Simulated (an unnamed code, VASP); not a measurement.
# One calculation of GaF, two programs

```
Ga F
1.0
     2.88766    0.00000    0.00000
     0.00000    2.88766    0.00000
     0.00000    0.00000    3.91613
Ga F
1 1
Direct
  0.98601 0.01528 0.01043
  0.50466 0.50872 0.51368
```

Change from the starting cell: atoms moved at random, drawn with an rms of 0.05 Å.

Alike in both runs: task single point; functional PBE; k mesh 9 × 9 × 7; occupations fermi-dirac, width 0.05 eV; no spin polarisation.

|  | VASP | unnamed code |
| --- | --- | --- |
| version | VASP 6.6.1 | unnamed code |
| potentials or method | VASP PAW PBE potentials, release 64 (Ga_d, F), cutoff 600 eV | all-electron LAPW, scalar-relativistic |

VASP gave:

* gap on the k mesh at the Fermi level (eV): 0.32
* least direct gap on the mesh (eV): 1.57
* pressure (GPa): -4.0
* traceless stress, the component that is largest in VASP (GPa): -10.24
* rms of the force components (eV/Å): 0.037

Q: Estimate the unnamed code's values.

A: gap on the k mesh at the Fermi level (eV): 0.32; least direct gap on the mesh (eV): 1.57; pressure (GPa): -3.8; traceless stress, the component that is largest in VASP (GPa): -10.22; rms of the force components (eV/Å): 0.037.

Atom by atom the forces differ by 0.000 eV/Å (rms over components). The unnamed code ran all-electron here, and VASP with PAW potentials.

How long it took:

|  | VASP | unnamed code |
| --- | --- | --- |
| wall time | not given | 128 s |
| run on | 1 core | 1 thread |
| processor | Intel Xeon 8259CL | Intel Xeon at 2.5 GHz (Skylake/Cascade Lake) |
| launch command | `mpirun -np 1 vasp_std > vasp.out` | `dft run input.yaml --threads 1 --pin off --max-ram 3072MiB --backend cpu --events-out ev --progress --plain --runs-dir out` |

Each time is that of a single run on a shared host, so it is rough. A time includes anything else that the run computed. The unnamed code was a development build.
